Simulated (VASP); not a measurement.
Wanted: the native input for a VASP 6.6.1 run.

```
Task                   : single point
Functional             : LDA
Potentials or basis    : VASP PAW LDA potentials, release 64 (H, C, Cl)
Cutoff                 : 520 eV
k mesh                 : 2 × 2 × 4
Occupations            : gaussian, width 0.02 eV
Spin                   : no spin polarisation
Dipole correction      : no
Further INCAR settings : LREAL = Auto; ALGO = Normal; EDIFF = 1e-07; NBANDS = 110
```

The structure of HC2Cl5 lies in POSCAR:

```
HC2Cl5
1.0
    9.9843247460      0.0000000000      0.0000000000
    0.0000000000     10.1963533924      0.0000000000
    0.0000000000      0.0000000000      5.9651319176
H C Cl
4 8 20
Direct
    0.2652752662      0.2500000000      0.8132175777
    0.2347247338      0.7500000000      0.3132175777
    0.7652752662      0.2500000000      0.6867824223
    0.7347247338      0.7500000000      0.1867824223
    0.0511913347      0.2500000000      0.8342623694
    0.4488086653      0.7500000000      0.3342623694
    0.5511913347      0.2500000000      0.6657376306
    0.9488086653      0.7500000000      0.1657376306
    0.1886641561      0.2500000000      0.9470817154
    0.3113358439      0.7500000000      0.4470817154
    0.6886641561      0.2500000000      0.5529182846
    0.8113358439      0.7500000000      0.0529182846
    0.0409616901      0.3906767124      0.6630931944
    0.4590383099      0.6093232876      0.1630931944
    0.5409616901      0.1093232876      0.8369068056
    0.9590383099      0.8906767124      0.3369068056
    0.9590383099      0.6093232876      0.3369068056
    0.5409616901      0.3906767124      0.8369068056
    0.4590383099      0.8906767124      0.1630931944
    0.0409616901      0.1093232876      0.6630931944
    0.9210256700      0.2500000000      0.0323952459
    0.5789743300      0.7500000000      0.5323952459
    0.4210256700      0.2500000000      0.4676047541
    0.0789743300      0.7500000000      0.9676047541
    0.2110531727      0.1082364167      0.1094440406
    0.2889468273      0.8917635833      0.6094440406
    0.7110531727      0.3917635833      0.3905559594
    0.7889468273      0.6082364167      0.8905559594
    0.7889468273      0.8917635833      0.8905559594
    0.7110531727      0.1082364167      0.3905559594
    0.2889468273      0.6082364167      0.6094440406
    0.2110531727      0.3917635833      0.1094440406
```

These files were run (other wordings do the same):

INCAR

```
SYSTEM = HC2Cl5
PREC = Accurate
ENCUT = 520
EDIFF = 1E-7
ISMEAR = 0
SIGMA = 0.02
LREAL = Auto
LASPH = .True.
NELM = 100
ALGO = Normal
ISIF = 2
LWAVE = .False.
LCHARG = .False.
NBANDS = 110
LUSENCCL = .False.
```

KPOINTS

```
regular mesh
0
Gamma
  2 2 4
  0 0 0
```

Potentials or basis: VASP PAW LDA potentials, release 64 (H, C, Cl).

Command:

```bash
$ cat potpaw_LDA.64/H/POTCAR potpaw_LDA.64/C/POTCAR potpaw_LDA.64/Cl/POTCAR > POTCAR
$ mpirun -np 1 vasp_std > vasp.out
```

It gave:

| Property | Result |
| --- | --- |
| Pressure | -0.3 GPa |
| Largest force | 0.135 eV/Å |
| Band gap on the k mesh | 4.35 eV |

Wall time 5.6 min on 1 × NVIDIA H100 80GB with 1 thread of AMD EPYC 7R13 Processor (Zen 3), with other jobs on the host, peak memory 1.8 GiB.
